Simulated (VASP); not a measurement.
Runs of VASP 6.6.1 on InP. The structure is that of space group F-43m (No. 216), or close to it. The cells are those of the table. 

```tsv
task	level	potentials or basis	cell	k mesh	smearing	gap on the mesh (eV)	pressure (GPa)
single point	LDA	VASP PAW LDA potentials, release 64 (In_d, P)	a = 4.144 Å, angles 60.0°, 2 atoms	6 × 6 × 6	gaussian 0.1 eV	0.51	-1.2
relaxation of cell and atoms	LDA	VASP PAW LDA potentials, release 64 (In_d, P)	relaxed to 25 GPa from a = 4.120 Å, angles 60.0°, 2 atoms	10 × 10 × 10	gaussian 0.01 eV	(b)	25.0
single point	RPBE	VASP PAW PBE potentials, release 64 (In_d, P)	a = 4.084 Å, angles 60.0°, 2 atoms	10 × 10 × 10	gaussian 0.01 eV	1.08	8.8
relaxation of cell and atoms	LDA	VASP PAW LDA potentials, release 64 (In_d, P)	relaxed from a = 4.120 Å, angles 60.0°, 2 atoms	10 × 10 × 10	gaussian 0.01 eV	0.60	0.0
relaxation of cell and atoms	LDA	VASP PAW LDA potentials, release 64 (In_d, P)	relaxed to -1 GPa from a = 4.120 Å, angles 60.0°, 2 atoms	10 × 10 × 10	gaussian 0.01 eV	0.52	-1.0
relaxation of cell and atoms	LDA	VASP PAW LDA potentials, release 64 (In_d, P)	relaxed to 18 GPa from a = 4.010 Å, angles 60.0°, 2 atoms	10 × 10 × 10	gaussian 0.01 eV	1.23	18.0
single point	LDA	VASP PAW LDA potentials, release 64 (In_d, P)	a = 4.120 Å, angles 60.0°, 2 atoms	10 × 10 × 10	gaussian 0.01 eV	0.61	0.0
single point	LDA	VASP PAW LDA potentials, release 64 (In_d, P)	a = 3.950 Å, angles 60.0°, 2 atoms	10 × 10 × 10	gaussian 0.01 eV	1.27	(a)
single point	LDA	VASP PAW LDA potentials, release 64 (In_d, P)	a = 3.892 Å, angles 60.0°, 2 atoms	10 × 10 × 10	gaussian 0.01 eV	1.23	18.0
single point	LDA	VASP PAW LDA potentials, release 64 (In_d, P)	a = 3.874 Å, angles 60.0°, 2 atoms	10 × 10 × 10	gaussian 0.01 eV	1.20	(c)
```

Alike in all rows: no spin polarisation; cutoff (eV) 500.

Task: Fill in the values left out.

Result: (a) 12.0; (b) 1.13; (c) 20.0.

Caveats: spin-orbit coupling is left out, which moves the levels of the heavy elements; semilocal functionals underestimate gaps, and a narrow one can read as zero (at least some runs); the cell stands under pressure (at least some runs); the cell is relaxed towards a set pressure, so the run minimises the enthalpy, not the energy (at least some runs); the PAW data sets were made with another functional, which shifts forces and pressure a little (at least some runs).

A k mesh can miss the band edges, and the runs leave out spin-orbit coupling on In.

Wall times with 2 atoms in the input: LDA single point (5 runs), 13 to 48 s each; RPBE single point, 56 s; LDA cell relaxation (4 runs), 45 s to 2.5 min each. They ran on one MPI rank of various AMD EPYC and Intel Xeon processors. Launch command: `mpirun -np 1 vasp_std > vasp.out`. This isn't a like-for-like benchmark. The hosts were shared with other jobs.
